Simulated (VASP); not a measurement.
Here is a VASP 6.6.1 calculation.

The input INCAR:

```
  ALGO = Normal
  EDIFF = 1E-6
  ENCUT = 520
  GGA = PE
  ISIF = 2
  ISMEAR = 0
  LASPH = T
  LCHARG = T
  LELF = T
  LREAL = F
  LVHAR = T
  LWAVE = F
  NBANDS = 26
  NELM = 100
  PREC = Accurate
  SIGMA = 0.05
```

File KPOINTS:

```
k-points
0
Gamma
  10 10 3
```

POSCAR

```
SiC
1.0
   -3.0917664073      0.0000000000      0.0000000000
    1.5458832036     -2.6775482513      0.0000000000
   -2.3188248055      1.3387741257     10.1480423548
Si C
4 4
Direct
    0.2136507839      0.7863492161      0.9060317656
    0.4636507839      0.5363492161      0.4060317656
    0.2553174505      0.7446825495      0.1560317656
    0.0053174505      0.9946825495      0.6560317656
    0.6196825495      0.3803174505      0.0939682344
    0.3696825495      0.6303174505      0.5939682344
    0.1613492161      0.8386507839      0.3439682344
   -0.0886507839      1.0886507839      0.8439682344
```

Potentials or basis: VASP PAW PBE potentials, release 64 (Si, C).

Command:

```bash
$ cat potpaw_PBE.64/Si/POTCAR potpaw_PBE.64/C/POTCAR > POTCAR
$ mpirun -np 1 vasp_std > vasp.out
```

(1) Estimate the largest force.

(2) What does it give for the pressure?

(3) What does it give for the band gap on the k mesh?

Answers

(1) 1.085 eV/Å.

(2) -1.6 GPa.

(3) 0.42 eV (least direct gap 0.92 eV).

Caveat: the cell differs from its parent crystal (the part above a cut slid along it); the stress differs along the axes, from -7 to 4 GPa; semilocal functionals underestimate gaps, and a narrow one can read as zero; forces of over 1 eV/Å act on the atoms, so gaps and moduli don't describe the material at rest.

Run time: the PBE single point behind this (8 atoms in its input) took 83 s of wall time on one MPI rank of Intel Xeon 6975P-C (Granite Rapids). The host was shared with other jobs.
